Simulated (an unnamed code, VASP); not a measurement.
BaZrO3 in VASP and in the unnamed code

INCAR

```
SYSTEM = BaZrO3
  PREC = Accurate
  ENCUT = 520
  EDIFF = 1E-6
  ISMEAR = 0
  SIGMA = 0.05
  LREAL = .False.
  LASPH = .True.
  NELM = 150
  ALGO = Normal
  ISIF = 2
  LWAVE = .False.
  LCHARG = .False.
  LNONCOLLINEAR = .True.
  MAGMOM = 0 0 0 0 0 0 0 0 0 0 0 0 0 0 0
  LORBIT = 11
  LSORBIT = .True.
  GGA_COMPAT = .False.
  LORBMOM = .True.
  LMAXMIX = 4
  GGA = PE
  NBANDS = 55
```

KPOINTS

```
Automatic mesh
0
Gamma
  6 6 6
  0 0 0
```

POSCAR

```
BaZrO3
1.0
    4.1988037314      0.0000000000      0.0000000000
    0.0000000000      4.1988037314      0.0000000000
    0.0000000000      0.0000000000      4.1988037314
Ba Zr O
1 1 3
Direct
    0.0000000000      0.0000000000      0.0000000000
    0.5000000000      0.5000000000      0.5000000000
    0.0000000000      0.5000000000      0.5000000000
    0.5000000000      0.5000000000      0.0000000000
    0.5000000000      0.0000000000      0.5000000000
```

Input for the unnamed code:

```yaml
crystal:
  lattice:
    - [4.1988037314, 0.0, 0.0]
    - [0.0, 4.1988037314, 0.0]
    - [0.0, 0.0, 4.1988037314]
  atoms:
    - { symbol: Ba, position: [0.0, 0.0, 0.0] }
    - { symbol: Zr, position: [0.5, 0.5, 0.5] }
    - { symbol: O, position: [0.0, 0.5, 0.5] }
    - { symbol: O, position: [0.5, 0.5, 0.0] }
    - { symbol: O, position: [0.5, 0.0, 0.5] }
basis:
  ecutwfc: 420
  ecutrho_ratio: 4
kpoints:
  mp_grid: { grid: [6, 6, 6] }
hamiltonian:
  xc: pbe
scf:
  occupations: { method: gaussian, width: 0.05 }
output:
  forces: true
  stress: true
  eigenvalues: true
  populations: true
magnetization:
  noncollinear: true
  spin_orbit: true
```

Alike in both runs: task single point; functional PBE; k mesh 6 × 6 × 6; occupations gaussian, width 0.05 eV; non-collinear spin, spin-orbit coupling.

```csv
,VASP,unnamed code
version,VASP 6.6.1,unnamed code
potentials or method,"VASP PAW PBE potentials, release 64 (Ba_sv, Zr_sv, O)","plane waves, PAW"
plane-wave cutoff (eV),520,420
valence electrons in the cell,40,40
```

|  | VASP | unnamed code | unnamed code less VASP |
| --- | --- | --- | --- |
| pressure (GPa) | 4.2 | 3.2 | -1.02 |

The functional is the same, so the differences come from potentials, cutoffs and numerics.

Time and hardware:

- unnamed code: 9.8 s of wall time on 4 threads of an Arm Neoverse N1, started by `dft run input.yaml --threads 4 --pin off --max-ram 7168MiB --backend cpu --events-out ev --progress --plain --runs-dir out`.

Each time is that of a single run on a host shared with other jobs, which can slow it. A time includes anything else that the run computed. The unnamed code was a development build. These times show the scale of the cost.
